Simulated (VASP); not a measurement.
# SnPb2Se3 (Cmcm) in VASP: single point with PBE

Aim: the single point of SnPb2Se3 with PBE.

Program: VASP 6.6.1. These are calculated values, not measurements. Logs are shortened: lines on timing, memory, paths and dates and some standing lists are left out, and cuts for length are marked.

**1. The cell of the first run**

The structure is orthorhombic, space group Cmcm (No. 63). Conventional cell: a = 12.978 Å, b = 12.322 Å, c = 4.423 Å, α = 90.00°, β = 90.00°, γ = 90.00°. Sn (site symmetry m2m) has 5 Se at 2.75 to 3.06 Å within 3.6 Å. Pb (site symmetry m) has 5 Se at 2.83 to 3.11 Å within 3.7 Å. Se (site symmetry m) has 3 Pb at 2.83 to 3.11 Å and 2 Sn at 3.06 Å within 3.7 Å. Within 3.6 Å of Se (site symmetry m2m) lie 1 Sn at 2.75 Å and 4 Pb at 3.11 Å.

**2. Single point, PBE**

Contents of INCAR:

```
SYSTEM = SnPb2Se3
PREC = Accurate ; ENCUT = 520
EDIFF = 1E-6 ; ISMEAR = 0
SIGMA = 0.02 ; LREAL = .FALSE.
LASPH = .TRUE. ; NELM = 80
ALGO = Normal ; ISIF = 2
LWAVE = .FALSE. ; LCHARG = .FALSE.
GGA = PE ; NBANDS = 72
```

Contents of KPOINTS:

```
Automatic mesh
0
G
  4 4 6
  0 0 0
```

Contents of POSCAR:

```
SnPb2Se3
1.0
    6.4889786792     -6.1611612840      0.0000000000
    6.4889786792      6.1611612840      0.0000000000
    0.0000000000      0.0000000000      4.4227182597
Sn Pb Se
2 4 6
Direct
    0.1329139784      0.8670860216      0.2500000000
    0.8670860216      0.1329139784      0.7500000000
    0.8018981368      0.5354159449      0.2500000000
    0.4645840551      0.1981018632      0.2500000000
    0.5354159449      0.8018981368      0.7500000000
    0.1981018632      0.4645840551      0.7500000000
    0.0258812404      0.3001178031      0.2500000000
    0.6998821969      0.9741187596      0.2500000000
    0.3564033074      0.6435966926      0.2500000000
    0.3001178031      0.0258812404      0.7500000000
    0.9741187596      0.6998821969      0.7500000000
    0.6435966926      0.3564033074      0.7500000000
```

Potentials or basis: VASP PAW PBE potentials, release 64 (Sn_d, Pb_d, Se).

Started as:

```sh
> cat potpaw_PBE.64/Sn_d/POTCAR potpaw_PBE.64/Pb_d/POTCAR potpaw_PBE.64/Se/POTCAR > POTCAR
> mpirun -np 1 vasp_std > vasp.out
```

OUTCAR:

```text
SYSTEM = SnPb2Se3
   PREC = Accurate
   ENCUT = 520
   EDIFF = 1E-6
   ISMEAR = 0
   LREAL = .FALSE.
   LASPH = .TRUE.
   NELM = 80
   ISIF = 2
   GGA = PE

 ion  position               nearest neighbor table
   1  0.133  0.867  0.250-   9 2.75  10 3.06  11 3.06  10 3.06  11 3.06
   2  0.867  0.133  0.750-  12 2.75   8 3.06   7 3.06   7 3.06   8 3.06
   3  0.802  0.535  0.250-   7 2.83  11 3.11  11 3.11  12 3.11  12 3.11   5 3.96   5 3.96
   4  0.465  0.198  0.250-   8 2.83  10 3.11  10 3.11  12 3.11  12 3.11   6 3.96   6 3.96
   5  0.535  0.802  0.750-  10 2.83   8 3.11   8 3.11   9 3.11   9 3.11   3 3.96   3 3.96
   6  0.198  0.465  0.750-  11 2.83   7 3.11   7 3.11   9 3.11   9 3.11   4 3.96   4 3.96
   7  0.026  0.300  0.250-   3 2.83   2 3.06   2 3.06   6 3.11   6 3.11
   8  0.700  0.974  0.250-   4 2.83   2 3.06   2 3.06   5 3.11   5 3.11
   9  0.356  0.644  0.250-   1 2.75   5 3.11   6 3.11   5 3.11   6 3.11
  10  0.300  0.026  0.750-   5 2.83   1 3.06   1 3.06   4 3.11   4 3.11
  11  0.974  0.700  0.750-   6 2.83   1 3.06   1 3.06   3 3.11   3 3.11
  12  0.644  0.356  0.750-   2 2.75   3 3.11   4 3.11   3 3.11   4 3.11

  LATTYP: Found a base centered orthorhombic cell.
 ALAT       =    12.3223225680
 B/A-ratio  =     1.0532070790
 C/A-ratio  =     0.3589192082

  Lattice vectors:

 A1 = (  -6.4889786792,  -6.1611612840,   0.0000000000)
 A2 = (   6.4889786792,  -6.1611612840,   0.0000000000)
 A3 = (   0.0000000000,   0.0000000000,   4.4227182597)

Analysis of symmetry for initial positions (statically):
=====================================================================
 Subroutine PRICEL returns:
 Original cell was already a primitive cell.

 Routine SETGRP: Setting up the symmetry group for a
 base centered orthorhombic supercell.

 Subroutine GETGRP returns: Found  8 space group operations
 (whereof  4 operations were pure point group operations)
 out of a pool of  8 trial point group operations.

The static configuration has the point symmetry C_2h.
 The point group associated with its full space group is D_2h.

Analysis of symmetry for dynamics (positions and initial velocities):
=====================================================================
 Subroutine PRICEL returns:
 Original cell was already a primitive cell.

 Routine SETGRP: Setting up the symmetry group for a
 base centered orthorhombic supercell.

 Subroutine GETGRP returns: Found  8 space group operations
 (whereof  4 operations were pure point group operations)
 out of a pool of  8 trial point group operations.

The dynamic configuration has the point symmetry C_2h.
 The point group associated with its full space group is D_2h.

[... 133 lines left out ...]
   ISMEAR =     0;   SIGMA  =   0.02  broadening in eV -4-tet -1-fermi 0-gaus
   EFERMI_NEDOS =   21; number of points for ismear=-14 and -15
   IALGO  =     38    algorithm
   IMIX   =      4    mixing-type and parameters
     AMIX     =   0.40;   BMIX     =  1.00
     AMIX_MAG =   1.60;   BMIX_MAG =  1.00
  volume/ion in A,a.u.               =      29.47       198.87
  Fermi-wavevector in a.u.,A,eV,Ry     =   1.141868  2.157817 17.740122  1.303862
  Thomas-Fermi vector in A             =   2.278567
   LORBIT       =      0    0 simple, 1 ext, 2 COOP (PROOUT), +10 PAW based schemes
   GGA     = PE    functional components
   LHFCALC =     F    Hartree Fock is set to
   AEXX    =    0.0000 exact exchange contribution
   IVDW    =     0    specifies the selected vdW correction
   LEPSILON=     F    determine dielectric tensor
   LRPA    =     F    only Hartree local field effects (RPA)
 non-spin polarized calculation
 Gauss-broadening in eV      SIGMA  =   0.02
  energy-cutoff  :      520.00
  volume of cell :      353.64
 maximum number of plane-waves:      9555
 NGX is ok and might be reduce to    70

 number of electron     119.9999991 magnetization

 Free energy of the ion-electron system (eV)
  ---------------------------------------------------
  ext. energy  EPLUGINS =         0.00000000
  ---------------------------------------------------
  free energy    TOTEN  =       -48.74518693 eV

  energy without entropy =      -48.74518693  energy(sigma->0) =      -48.74518693

 E-fermi :   4.5259     XC(G=0):  -9.3558

 val. band max:        4.4017736208   @ k =   0.5000   0.2500   0.0000
 cond. band min:       5.2282155842   @ k =   0.2500   0.2500   0.0000
 fundamental gap:      0.8264419634
 Fermi energy:         4.5259250012

 k-point     1 :       0.0000    0.0000    0.0000
  band No.  band energies     occupation
      1     -16.7283      2.00000
      2     -16.7270      2.00000
      3     -16.7264      2.00000
      4     -16.7243      2.00000
      5     -16.6943      2.00000
      6     -16.6930      2.00000
[... 1789 lines left out ...]
     71       8.2995      0.00000
     72       8.3399      0.00000

 [... further k-points ...]

------------------------ aborting loop because EDIFF is reached ----------------------------------------

  FORCE on cell =-STRESS in cart. coord.  units (eV):
  Direction    XX          YY          ZZ          XY          YZ          ZX
  --------------------------------------------------------------------------------------
  -------------------------------------------------------------------------------------
  Total       -0.0125164      0.0325205     -0.0037245      0.0000000      0.0000000      0.0000000
  in kB       -0.0567063      0.1473364     -0.0168742      0.0000000      0.0000000      0.0000000
  external PRESSURE =       0.0245853 kB  Pullay stress =       0.0000000 kB

 VOLUME and BASIS-vectors are now :
 -----------------------------------------------------------------------------
  energy-cutoff  :      520.00
  volume of cell :      353.64
      direct lattice vectors                 reciprocal lattice vectors
     6.488978679 -6.161161284  0.000000000     0.077053728 -0.081153532  0.000000000
     6.488978679  6.161161284  0.000000000     0.077053728  0.081153532  0.000000000
     0.000000000  0.000000000  4.422718260     0.000000000  0.000000000  0.226105291

 POSITION                                       TOTAL-FORCE (eV/Angst)
 -----------------------------------------------------------------------------------
      6.48898      4.52335      1.10568         0.000000      0.012319     -0.000000
      6.48898     -4.52335      3.31704         0.000000     -0.012319      0.000000
      8.67780     -1.64184      1.10568         0.002802      0.003460     -0.000000
      4.30015     -1.64184      1.10568        -0.002802      0.003460     -0.000000
      8.67780      1.64184      3.31704         0.002802     -0.003460      0.000000
      4.30015      1.64184      3.31704        -0.002802     -0.003460      0.000000
      2.11540      1.68962      1.10568        -0.000145     -0.005069      0.000000
     10.86256      1.68962      1.10568         0.000145     -0.005069     -0.000000
      6.48898      1.76944      1.10568         0.000000     -0.008736      0.000000
      2.11540     -1.68962      3.31704        -0.000145      0.005069     -0.000000
     10.86256     -1.68962      3.31704         0.000145      0.005069     -0.000000
      6.48898     -1.76944      3.31704         0.000000      0.008736     -0.000000
 -----------------------------------------------------------------------------------
    total drift:                               -0.000000     -0.000000      0.000000

  FREE ENERGIE OF THE ION-ELECTRON SYSTEM (eV)
  ---------------------------------------------------
  free  energy   TOTEN  =       -48.7451869321 eV

  energy  without entropy=      -48.7451869321  energy(sigma->0) =      -48.74518693
```

OSZICAR:

```text
N       E                     dE             d eps       ncg     rms          rms(c)
DAV:   1     0.148640827395E+04    0.14864E+04   -0.53027E+04  4056   0.187E+03
DAV:   2     0.221169648129E+03   -0.12652E+04   -0.12365E+04  4048   0.548E+02
DAV:   3    -0.271921747027E+02   -0.24836E+03   -0.23945E+03  4800   0.240E+02
DAV:   4    -0.494660097945E+02   -0.22274E+02   -0.21891E+02  4808   0.684E+01
DAV:   5    -0.504953113650E+02   -0.10293E+01   -0.10250E+01  5392   0.156E+01    0.710E+00
DAV:   6    -0.487375869703E+02    0.17577E+01   -0.41060E+00  5352   0.821E+00    0.407E+00
DAV:   7    -0.487402846262E+02   -0.26977E-02   -0.12162E+00  5656   0.312E+00    0.205E+00
DAV:   8    -0.487500673061E+02   -0.97827E-02   -0.15795E-01  5208   0.220E+00    0.371E-01
DAV:   9    -0.487444714980E+02    0.55958E-02   -0.31341E-02  5424   0.906E-01    0.133E-01
DAV:  10    -0.487450162461E+02   -0.54475E-03   -0.33613E-03  5056   0.208E-01    0.856E-02
DAV:  11    -0.487451855342E+02   -0.16929E-03   -0.40053E-04  5896   0.816E-02    0.222E-02
DAV:  12    -0.487451858108E+02   -0.27650E-06   -0.27991E-05  4880   0.242E-02    0.103E-02
DAV:  13    -0.487451868781E+02   -0.10674E-05   -0.10647E-05  4848   0.188E-02    0.218E-03
DAV:  14    -0.487451869321E+02   -0.54020E-07   -0.70248E-07  2720   0.441E-03
   1 F= -.48745187E+02 E0= -.48745187E+02  d E =-.865322E-20
```

stdout:

```text
POSCAR found type information on POSCAR SnPbSe
 POSCAR found :  3 types and      12 ions
 scaLAPACK will be used
 LDA part: xc-table for (Slater+PW92), standard interpolation
 POSCAR, INCAR and KPOINTS ok, starting setup
 FFT: planning ... GRIDC
 FFT: planning ... GRID_SOFT
 FFT: planning ... GRID
 WAVECAR not read
 entering main loop
```

Wall time 19 min (1 thread of Intel Xeon 8481C, shared host); peak memory 0.79 GiB.

What came out:

| Quantity | Value |
| --- | --- |
| Free energy | -48.7452 eV |
| Pressure | 0.0 GPa |
| Largest force | 0.012 eV/Å |
| Band gap on the k mesh | 0.83 eV (least direct gap 0.99 eV) |

Forces in eV/Å, atoms in the order of the input:
```
Sn   0.000  0.012  0.000
Sn   0.000 -0.012  0.000
Pb   0.003  0.003  0.000
Pb  -0.003  0.003  0.000
Pb   0.003 -0.003  0.000
Pb  -0.003 -0.003  0.000
Se   0.000 -0.005  0.000
Se   0.000 -0.005  0.000
Se   0.000 -0.009  0.000
Se   0.000  0.005  0.000
Se   0.000  0.005  0.000
Se   0.000  0.009  0.000
```

Levels at points of the mesh, in eV from the valence-band top:
```tsv
k point	band 56	band 57	band 58	band 59	band 60	band 61	band 62	band 63	band 64	band 65
(0.00, 0.00, 0.00)	-1.11	-0.73	-0.59	-0.56	-0.27	1.04	1.13	1.53	1.77	1.80
(0.50, 0.00, 0.00)	-1.18	-0.67	-0.63	-0.42	-0.23	1.30	1.44	1.65	2.42	2.48
(0.50, 0.50, 0.00)	-0.86	-0.79	-0.72	-0.40	-0.17	0.91	1.10	1.33	2.46	2.60
(0.00, 0.00, 0.50)	-1.34	-1.17	-1.17	-0.12	-0.12	1.25	1.25	2.05	2.05	2.36
(0.50, 0.00, 0.50)	-1.49	-1.06	-1.06	-0.77	-0.77	2.14	2.14	2.19	2.19	2.91
(0.50, 0.50, 0.50)	-1.29	-1.26	-1.26	-0.51	-0.51	1.21	1.21	2.47	2.47	2.82
```

Caveat: spin-orbit coupling is left out, which moves the levels of the heavy elements. A k mesh can miss the band edges.
